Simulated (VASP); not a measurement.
A run of VASP 6.6.1:

INCAR

```
PREC     = Accurate       # precision mode
ENCUT    = 600            # plane-wave cutoff, eV
EDIFF    = 1E-6           # SCF threshold, eV
ISMEAR   = 0              # smearing method
SIGMA    = 0.2            # smearing width, eV
LREAL    = False          # projectors in reciprocal space
LASPH    = True           # aspherical terms in the spheres
NELM     = 120            # most SCF steps
ALGO     = Normal         # electronic algorithm
ISIF     = 2              # what is computed and relaxed
LWAVE    = False          # write WAVECAR
LCHARG   = True           # write CHGCAR
GGA      = PE             # functional
LELF     = True           # ELF
LVHAR    = True         
NBANDS   = 34             # bands
GGA_COMPAT= False
```

Contents of KPOINTS:

```
regular mesh
0
Gamma
  6 6 2
```

File POSCAR:

```
Ca2Si3N3
1.0
    3.1799299976      0.0000000000      0.0000000000
   -1.5899649988      2.7539001602      0.0000000000
    0.0000000000      0.0000000000     12.0827154022
Ca Si N
2 3 3
Direct
    0.6666666667      0.3333333333      0.8110818423
    0.6666666667      0.3333333333      0.1889181577
    0.0000000000      0.0000000000      0.0000000000
    0.0000000000      0.0000000000      0.4060953826
    0.0000000000      0.0000000000      0.5939046174
    0.3333333333      0.6666666667      0.0000000000
    0.3333333333      0.6666666667      0.3484742079
    0.3333333333      0.6666666667      0.6515257921
```

Potentials or basis: VASP PAW PBE potentials, release 64 (Ca_sv, Si, N).

The run is started by

```sh
$ cat potpaw_PBE.64/Ca_sv/POTCAR potpaw_PBE.64/Si/POTCAR potpaw_PBE.64/N/POTCAR > POTCAR
$ mpirun -np 1 vasp_std > vasp.out
```

Hardware: 1 thread of Intel Xeon 8481C, on a shared host.

Problem. How long does it take, and how much memory?

Solution. Wall time 61 s on 1 thread of Intel Xeon 8481C, on a shared host, peak memory 0.29 GiB. Counts: scf iterations 15, k points 14.
